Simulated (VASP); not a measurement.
# Ta5As4 (I4/m) in VASP: a series of runs

Runs on Ta5As4. Level: PBEsol. Tasks: single point.

Everything below comes from runs of VASP 6.6.1. Logs are shortened: lines on timing, memory, paths and dates and some standing lists are left out, and cuts for length are marked.

**1. The cell of the first run**

Symmetry: I4/m, No. 87, tetragonal system. The conventional cell has a = 9.825 Å, b = 9.825 Å, c = 3.439 Å, α = 90.00°, β = 90.00°, γ = 90.00°. Within 3.7 Å of Ta (site symmetry 4/m) lie 4 As at 2.84 Å and 10 Ta at 2.88 to 3.44 Å. Within 3.5 Å of Ta (site symmetry m) lie 5 As at 2.62 to 2.68 Å and 8 Ta at 2.88 to 3.44 Å. Within 3.6 Å of As (site symmetry m) lie 6 Ta at 2.62 to 2.84 Å and 6 As at 3.44 to 3.53 Å.

**2. Single point, PBEsol**

The input, INCAR:

```
SYSTEM = Ta5As4
  ALGO = Normal
  EDIFF = 1E-7
  ENCUT = 520
  GGA = PS
  ISIF = 2
  ISMEAR = -1
  LASPH = .True.
  LCHARG = .False.
  LREAL = .False.
  LWAVE = .False.
  NBANDS = 48
  NELM = 80
  PREC = Accurate
  SIGMA = 0.1
```

The input, KPOINTS:

```
k-points
0
Gamma
  6 6 6
  0 0 0
```

The input, POSCAR:

```
Ta5As4
1.0
    0.0000000000      0.0000000000      3.4391850000
    4.9124410000     -4.9124410000      1.7195930000
    4.9124410000      4.9124410000     -1.7195930000
Ta As
5 4
Direct
    0.0000000000      0.0000000000      0.0000000000
    0.3682000000      0.9368000000      0.6732000000
    0.3050000000      0.3268000000      0.9368000000
    0.6318000000      0.0632000000      0.3268000000
    0.6950000000      0.6732000000      0.0632000000
    0.2840000000      0.7678000000      0.3358000000
    0.0518000000      0.6642000000      0.7678000000
    0.7160000000      0.2322000000      0.6642000000
    0.9482000000      0.3358000000      0.2322000000
```

Potentials or basis: VASP PAW PBE potentials, release 64 (Ta_pv, As).

The run is started by

```
> cat potpaw_PBE.64/Ta_pv/POTCAR potpaw_PBE.64/As/POTCAR > POTCAR
> mpirun -np 1 vasp_std > vasp.out
```

OUTCAR:

```text
SYSTEM = Ta5As4
   EDIFF = 1E-7
   ENCUT = 520
   GGA = PS
   ISIF = 2
   ISMEAR = -1
   LASPH = .True.
   LREAL = .False.
   NELM = 80
   PREC = Accurate

 ion  position               nearest neighbor table
   1  0.000  0.000  0.000-   7 2.84   9 2.84   8 2.84   6 2.84   5 2.88   3 2.88   2 2.88   4 2.88
                             2 2.88   4 2.88   3 2.88   5 2.88
   2  0.368  0.937  0.673-   6 2.62   7 2.64   7 2.64   8 2.68   8 2.68   1 2.88   1 2.88   4 3.09
                             4 3.09   3 3.27   5 3.27
   3  0.305  0.327  0.937-   7 2.62   8 2.64   8 2.64   9 2.68   9 2.68   1 2.88   1 2.88   5 3.09
                             5 3.09   2 3.27   4 3.27
   4  0.632  0.063  0.327-   8 2.62   9 2.64   9 2.64   6 2.68   6 2.68   1 2.88   1 2.88   2 3.09
                             2 3.09   5 3.27   3 3.27
   5  0.695  0.673  0.063-   9 2.62   6 2.64   6 2.64   7 2.68   7 2.68   1 2.88   1 2.88   3 3.09
                             3 3.09   4 3.27   2 3.27
   6  0.284  0.768  0.336-   2 2.62   5 2.64   5 2.64   4 2.68   4 2.68   1 2.84
   7  0.052  0.664  0.768-   3 2.62   2 2.64   2 2.64   5 2.68   5 2.68   1 2.84
   8  0.716  0.232  0.664-   4 2.62   3 2.64   3 2.64   2 2.68   2 2.68   1 2.84
   9  0.948  0.336  0.232-   5 2.62   4 2.64   4 2.64   3 2.68   3 2.68   1 2.84

  LATTYP: Found a body centered tetragonal cell.
 ALAT       =     9.8248820000
 C/A-ratio  =     0.3500484790

  Lattice vectors:

 A1 = (   4.9124410000,  -4.9124410000,  -1.7195920000)
 A2 = (  -4.9124410000,   4.9124410000,  -1.7195930000)
 A3 = (   4.9124410000,   4.9124410000,   1.7195920000)

Analysis of symmetry for initial positions (statically):
=====================================================================
 Subroutine PRICEL returns:
 Original cell was already a primitive cell.

 Routine SETGRP: Setting up the symmetry group for a
 body centered tetragonal supercell.

 Subroutine GETGRP returns: Found  8 space group operations
 (whereof  8 operations were pure point group operations)
 out of a pool of 16 trial point group operations.

The static configuration has the point symmetry C_4h.

Analysis of symmetry for dynamics (positions and initial velocities):
=====================================================================
 Subroutine PRICEL returns:
 Original cell was already a primitive cell.

 Routine SETGRP: Setting up the symmetry group for a
 body centered tetragonal supercell.

 Subroutine GETGRP returns: Found  8 space group operations
 (whereof  8 operations were pure point group operations)
 out of a pool of 16 trial point group operations.
[... 123 lines left out ...]
   POTIM  = 0.5000    time-step for ionic-motion
   TEBEG  =    0.0;   TEEND  =   0.0 temperature during run
   PSTRESS=    0.0 pullay stress
   NELECT =      75.0000    total number of electrons
   NUPDOWN=      -1.0000    fix difference up-down
   EMIN   =  10.00;   EMAX   =-10.00  energy-range for DOS
   EFERMI =   0.00;   METHOD = LEGACY
   ISMEAR =    -1;   SIGMA  =   0.10  broadening in eV -4-tet -1-fermi 0-gaus
   EFERMI_NEDOS =   21; number of points for ismear=-14 and -15
   IALGO  =     38    algorithm
   IMIX   =      4    mixing-type and parameters
     AMIX     =   0.40;   BMIX     =  1.00
     AMIX_MAG =   1.60;   BMIX_MAG =  1.00
  volume/ion in A,a.u.               =      18.44       124.46
  Fermi-wavevector in a.u.,A,eV,Ry     =   1.256228  2.373927 21.471478  1.578109
  Thomas-Fermi vector in A             =   2.389946
   LORBIT       =      0    0 simple, 1 ext, 2 COOP (PROOUT), +10 PAW based schemes
   GGA     = PS    functional components
   LHFCALC =     F    Hartree Fock is set to
   AEXX    =    0.0000 exact exchange contribution
   IVDW    =     0    specifies the selected vdW correction
   LEPSILON=     F    determine dielectric tensor
   LRPA    =     F    only Hartree local field effects (RPA)
 non-spin polarized calculation
  energy-cutoff  :      520.00
  volume of cell :      165.99
 maximum number of plane-waves:      4515
 NGX is ok and might be reduce to    28

 number of electron      75.0000004 magnetization

 Free energy of the ion-electron system (eV)
  ---------------------------------------------------
  ext. energy  EPLUGINS =         0.00000000
  ---------------------------------------------------
  free energy    TOTEN  =       -88.18635861 eV

  energy without entropy =      -88.06787029  energy(sigma->0) =      -88.12711445

 E-fermi :   5.8284     XC(G=0): -11.6991

 val. band max:        5.8191711736   @ k =   0.3333   0.1667   0.0000
 cond. band min:       5.8415424777   @ k =   0.3333  -0.3333   0.3333
 fundamental gap:      0.0223713040
 Fermi energy:         5.8283510801

 k-point     1 :       0.0000    0.0000    0.0000
  band No.  band energies     occupation
      1     -28.7174      2.00000
      2     -28.7019      2.00000
      3     -28.7019      2.00000
      4     -28.6268      2.00000
      5     -28.5152      2.00000
      6     -28.5152      2.00000
[... 1213 lines left out ...]
     47       9.1343      0.00000
     48       9.1868      0.00000

 [... further k-points ...]

------------------------ aborting loop because EDIFF is reached ----------------------------------------

  FORCE on cell =-STRESS in cart. coord.  units (eV):
  Direction    XX          YY          ZZ          XY          YZ          ZX
  --------------------------------------------------------------------------------------
  -------------------------------------------------------------------------------------
  Total       -2.0006834     -2.0006834     -3.6352847      0.0000004      0.0000002      0.0000000
  in kB      -19.3111757    -19.3111757    -35.0888215      0.0000039      0.0000020      0.0000000
  external PRESSURE =     -24.5703910 kB  Pullay stress =       0.0000000 kB

 VOLUME and BASIS-vectors are now :
 -----------------------------------------------------------------------------
  energy-cutoff  :      520.00
  volume of cell :      165.99
      direct lattice vectors                 reciprocal lattice vectors
     0.000000000  0.000000000  3.439185000     0.000000000  0.101782423  0.290766562
     4.912441000 -4.912441000  1.719593000     0.101782393 -0.101782393  0.000000000
     4.912441000  4.912441000 -1.719593000     0.101782393  0.101782393  0.000000000

 POSITION                                       TOTAL-FORCE (eV/Angst)
 -----------------------------------------------------------------------------------
      0.00000      0.00000      0.00000        -0.000000     -0.000000     -0.000000
      7.90903     -1.29492      1.71959         0.146684      0.016654     -0.000000
      6.20736      2.99659     -0.00000        -0.016654      0.146684     -0.000000
      1.91585      1.29492      1.71959        -0.146684     -0.016654      0.000000
      3.61752     -2.99659      3.43919         0.016654     -0.146684      0.000000
      5.42137     -2.12217      1.71959         0.032271      0.018069     -0.000000
      7.03462      0.50893     -0.00000        -0.018069      0.032271     -0.000000
      4.40351      2.12217      1.71959        -0.032271     -0.018069      0.000000
      2.79027     -0.50893      3.43919         0.018069     -0.032271      0.000000
 -----------------------------------------------------------------------------------
    total drift:                               -0.000000     -0.000000      0.000000

  FREE ENERGIE OF THE ION-ELECTRON SYSTEM (eV)
  ---------------------------------------------------
  free  energy   TOTEN  =       -88.1863586089 eV

  energy  without entropy=      -88.0678702949  energy(sigma->0) =      -88.12711445
```

OSZICAR:

```text
N       E                     dE             d eps       ncg     rms          rms(c)
DAV:   1     0.659850257446E+03    0.65985E+03   -0.38698E+04  3528   0.150E+03
DAV:   2    -0.552881180398E+02   -0.71514E+03   -0.69573E+03  3912   0.419E+02
DAV:   3    -0.909695710699E+02   -0.35681E+02   -0.34835E+02  4408   0.819E+01
DAV:   4    -0.918447580645E+02   -0.87519E+00   -0.86734E+00  4312   0.120E+01
DAV:   5    -0.918640887616E+02   -0.19331E-01   -0.19303E-01  4392   0.157E+00    0.340E+01
DAV:   6    -0.888555068131E+02    0.30086E+01   -0.88935E+00  4488   0.152E+01    0.161E+01
DAV:   7    -0.883513185030E+02    0.50419E+00   -0.35705E+00  4464   0.886E+00    0.400E+00
DAV:   8    -0.881929558261E+02    0.15836E+00   -0.11396E+00  4584   0.586E+00    0.107E+00
DAV:   9    -0.881878779846E+02    0.50778E-02   -0.91730E-02  4240   0.145E+00    0.467E-01
DAV:  10    -0.881864485075E+02    0.14295E-02   -0.85223E-03  4600   0.421E-01    0.210E-01
DAV:  11    -0.881863276302E+02    0.12088E-03   -0.17082E-03  4472   0.240E-01    0.591E-02
DAV:  12    -0.881863543394E+02   -0.26709E-04   -0.18365E-04  4416   0.764E-02    0.205E-02
DAV:  13    -0.881863588131E+02   -0.44737E-05   -0.37301E-05  4240   0.326E-02    0.531E-03
DAV:  14    -0.881863586081E+02    0.20495E-06   -0.55163E-06  4264   0.133E-02    0.180E-03
DAV:  15    -0.881863587133E+02   -0.10512E-06   -0.77840E-07  4480   0.373E-03    0.112E-03
DAV:  16    -0.881863585683E+02    0.14501E-06   -0.15749E-07  2696   0.227E-03    0.355E-04
DAV:  17    -0.881863586089E+02   -0.40694E-07   -0.22963E-08  2584   0.724E-04
   1 F= -.88186359E+02 E0= -.88127114E+02  d E =-.118488E+00
```

Wall time 8.5 min (1 thread of Intel Xeon Platinum 8259CL at 2.50GHz (Skylake/Cascade Lake), shared host); peak memory 0.4 GiB.

What came out:

| Quantity | Value |
| --- | --- |
| Free energy | -88.1864 eV |
| Pressure | -2.5 GPa |
| Largest force | 0.148 eV/Å |
| Band gap on the k mesh | zero (an odd number of electrons rules out a gap without spin polarisation) |

Forces on the atoms (eV/Å):
```
Ta   0.000  0.000  0.000
Ta   0.147  0.017  0.000
Ta  -0.017  0.147  0.000
Ta  -0.147 -0.017  0.000
Ta   0.017 -0.147  0.000
As   0.032  0.018  0.000
As  -0.018  0.032  0.000
As  -0.032 -0.018  0.000
As   0.018 -0.032  0.000
```

Caveat: the PAW data sets were made with another functional, which shifts forces and pressure a little; spin-orbit coupling is left out, which moves the levels of the heavy elements; an odd number of electrons without spin polarisation forces a metal; a magnetic or distorted state may lie lower.

[end of part 1 of 2]

The gap in the log of VASP goes by the Fermi energy; the results here count the filled bands.